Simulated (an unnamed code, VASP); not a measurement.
## One calculation of Cr, two programs

Contents of INCAR:

```
PREC = Accurate ; ENCUT = 520
EDIFF = 1E-6 ; ISMEAR = 1
SIGMA = 0.6 ; LREAL = False
LASPH = True ; NELM = 100
ALGO = Normal ; ISIF = 2
LWAVE = False ; LCHARG = False
NBANDS = 12
```

The input KPOINTS:

```
Automatic mesh
0
Gamma
  16 16 16
```

Contents of POSCAR:

```
Cr
1.0
   -1.3942485114      1.3942485114      1.3942485114
    1.3942485114     -1.3942485114      1.3942485114
    1.3942485114      1.3942485114     -1.3942485114
Cr
1
Direct
    0.0000000000      0.0000000000      0.0000000000
```

Input for the unnamed code:

```yaml
crystal:
  lattice:
    - [-1.3942485114, 1.3942485114, 1.3942485114]
    - [1.3942485114, -1.3942485114, 1.3942485114]
    - [1.3942485114, 1.3942485114, -1.3942485114]
  atoms:
    - { symbol: Cr, position: [0.0, 0.0, 0.0] }
hamiltonian:
  xc: lda
  pseudopotentials:
    kind: paw
    paw:
      Cr: "pseudopotentials/Cr.paw"
basis:
  ecutwfc: 420
  fft_grid_basis: typed
kpoints:
  mp_grid: { grid: [16, 16, 16], shift: [0, 0, 0] }
magnetization:
  spin_polarized: false
scf:
  occupations: { method: methfessel_paxton, width: 0.6 }
  lower_state_search: "off"
output:
  stress: true
```

Alike in both runs: task single point; functional LDA; k mesh 16 × 16 × 16; occupations methfessel-paxton of order 1, width 0.6 eV; no spin polarisation.

```csv
,VASP,unnamed code
version,VASP 6.6.1,unnamed code
potentials or method,"VASP PAW LDA potentials, release 64 (Cr_pv), cutoff 520 eV","plane waves (420 eV) with PAW, scalar-relativistic"
valence electrons in the cell,12,14
```

```csv
,VASP,unnamed code,unnamed code less VASP
pressure (GPa),-0.4,-0.5,-0.09
```

LDA's correlation is that of Perdew and Zunger in VASP and of Perdew and Wang (1992) in the unnamed code. VASP's potentials hold 12 valence electrons a cell and the unnamed code's 14, so a difference there can come from the potentials and not from the codes.

Cost of the runs:

- unnamed code: 0.83 s of wall time on 2 threads of an Arm Neoverse V1, started by `dft run input.yaml --threads 2 --pin off --max-ram 5120MiB --backend cpu --events-out ev --progress --plain --runs-dir out`.

Each time is that of a single run on a host shared with other jobs, which can slow it. A run may also have computed things that aren't shown. The unnamed code was a development build.
